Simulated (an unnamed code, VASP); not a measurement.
One calculation of AlAs, two programs

```
Al As
1.0
     0.00000    2.83040    2.83040
     2.83040    0.00000    2.83040
     2.83040    2.83040    0.00000
Al As
1 1
Direct
  0.00000 0.00000 0.00000
  0.75000 0.75000 0.75000
```

Alike in both runs: task relaxation of cell and atoms; functional r2SCAN; dispersion D4; k mesh 6 × 6 × 6; no spin polarisation.

```csv
,VASP,unnamed code
version,VASP 6.6.1,unnamed code
potentials or method,"VASP PAW PBE potentials, release 64 (Al, As), cutoff 550 eV","plane waves, PAW"
occupations,"gaussian, width 0.01 eV",fixed
valence electrons in the cell,8,18
```

VASP gave:

| Quantity | Value |
| --- | --- |
| relaxed volume (Å³/atom) | 22.64 |
| relaxed length of the cell vector where the two differ most in proportion (Å) | 4.001 |

Problem. What did the unnamed code give for the same quantities?

Solution. Relaxed volume (Å³/atom): 22.67; relaxed length of the cell vector where the two differ most in proportion (Å): 4.003.

VASP's potentials were made for PBE, not for r2SCAN. VASP's potentials hold 8 valence electrons a cell and the unnamed code's 18, so a difference there can come from the potentials and not from the codes.
